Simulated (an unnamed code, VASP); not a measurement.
**Al in VASP and in the unnamed code**

```
Al
1.0
     8.10000    0.00000    0.00000
     0.00000    8.10000    0.00000
     0.00000    0.00000    8.10000
Al
33
Direct
  0.49955 0.00112 0.99971
  0.74902 0.25088 0.98731
  0.74907 0.98372 0.24946
  0.00137 0.00257 0.00099
  0.25135 0.24302 0.93463
  0.49214 0.49377 0.00683
  0.75073 0.74601 0.99581
  0.25134 0.96156 0.25338
  0.55178 0.24289 0.25355
  0.74901 0.51103 0.24947
  0.50277 0.99771 0.50254
  0.74908 0.25089 0.51521
  0.75077 0.99369 0.75193
  0.00869 0.49241 0.00821
  0.24979 0.75476 0.98595
  0.94085 0.24293 0.25350
  0.25130 0.57634 0.25332
  0.51583 0.75462 0.24947
  0.99811 0.99901 0.50129
  0.25140 0.24296 0.54642
  0.49594 0.49733 0.49556
  0.75077 0.74592 0.50560
  0.24979 0.98345 0.74761
  0.51483 0.25089 0.74759
  0.75073 0.50306 0.75185
  0.98515 0.75470 0.24947
  0.00503 0.49594 0.49405
  0.24980 0.75459 0.51647
  0.98617 0.25088 0.74754
  0.24979 0.51135 0.74747
  0.50523 0.74593 0.75193
  0.99533 0.74598 0.75189
  0.24491 0.27617 0.23696
```

Alike in both runs: functional PBE; k mesh 3 × 3 × 3; occupations fermi-dirac, width 0.1 eV; no spin polarisation.

The unnamed code relaxed the structure, and its values are those at the end. VASP's run is a single point on that final structure, the one shown.

|  | VASP | unnamed code |
| --- | --- | --- |
| version | VASP 6.6.1 | unnamed code |
| potentials or method | VASP PAW PBE potentials, release 64 (Al) | scalar-relativistic, plane waves, PAW |
| plane-wave cutoff (eV) | 520 | 420 |
| valence electrons in the cell | 99 | 99 |

The unnamed code gave:

- rms of the force components (eV/Å): 0.004

Task: Which values does VASP return?

Result: rms of the force components (eV/Å): 0.005.

Time and hardware:

- unnamed code: 59 s of wall time on 4 threads of an Intel Xeon 6975P-C (Granite Rapids), started by `dft run input.yaml --threads 4 --pin off --max-ram 10240MiB --backend cpu --events-out ev --progress --plain --runs-dir out`.

Each run was timed once on a shared host, so it is rough. The unnamed code's time covers its whole relaxation, of 12 steps. The unnamed code was a development build.
